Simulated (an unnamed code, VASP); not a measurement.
**NaCl: VASP beside the unnamed code**

File INCAR:

```
SYSTEM = NaCl
PREC = Accurate ; ENCUT = 500
EDIFF = 1E-6 ; ISMEAR = 0
SIGMA = 0.02 ; LREAL = .False.
LASPH = .True. ; NELM = 120
ALGO = Normal ; ISIF = 2
LWAVE = .False. ; LCHARG = .False.
GGA = PS ; NBANDS = 14
GGA_COMPAT = .False.
```

KPOINTS

```
Automatic mesh
0
Gamma
  8 8 8
  0 0 0
```

Contents of POSCAR:

```
NaCl
1.0
    0.0000000000      2.8253219275      2.8253219275
    2.8253219275      0.0000000000      2.8253219275
    2.8253219275      2.8253219275      0.0000000000
Na Cl
1 1
Direct
    0.0000000000      0.0000000000      0.0000000000
    0.5000000000      0.5000000000      0.5000000000
```

Input for the unnamed code:

```yaml
crystal:
  lattice:
    - [0.0, 2.8253219275, 2.8253219275]
    - [2.8253219275, 0.0, 2.8253219275]
    - [2.8253219275, 2.8253219275, 0.0]
  atoms:
    - { symbol: Na, position: [0.0, 0.0, 0.0] }
    - { symbol: Cl, position: [0.5, 0.5, 0.5] }
basis:
  ecutwfc: 420
  xc_grid: 3
kpoints:
  mp_grid: { grid: [8, 8, 8] }
hamiltonian:
  xc: pbesol
scf:
  occupations: { method: gaussian, width: 0.02 }
output:
  forces: true
  eigenvalues: true
  stress: true
```

Alike in both runs: task single point; functional PBEsol; k mesh 8 × 8 × 8; occupations gaussian, width 0.02 eV; no spin polarisation.

|  | VASP | unnamed code |
| --- | --- | --- |
| version | VASP 6.6.1 | unnamed code |
| potentials or method | VASP PAW PBE potentials, release 64 (Na_pv, Cl) | scalar-relativistic, plane waves, PAW |
| plane-wave cutoff (eV) | 500 | 420 |
| valence electrons in the cell | 14 | 16 |

|  | VASP | unnamed code | unnamed code less VASP |
| --- | --- | --- | --- |
| gap on the k mesh at the Fermi level (eV) | 4.91 | 4.92 | +0.004 |
| pressure (GPa) | -0.6 | -0.6 | +0.01 |

VASP's potentials were made for PBE, not for PBEsol. VASP's potentials hold 14 valence electrons a cell and the unnamed code's 16, so a difference there can come from the potentials and not from the codes.

Run times:

- unnamed code: 1.3 s of wall time on 1 thread (processor not recorded), started by `dft run input.yaml --threads 1 --pin off --max-ram 1331MiB --backend cpu --events-out ev --progress --plain --runs-dir out`.

Each run was timed once on a host shared with other jobs, which can slow it. A time includes anything else that the run computed. The unnamed code was a development build.
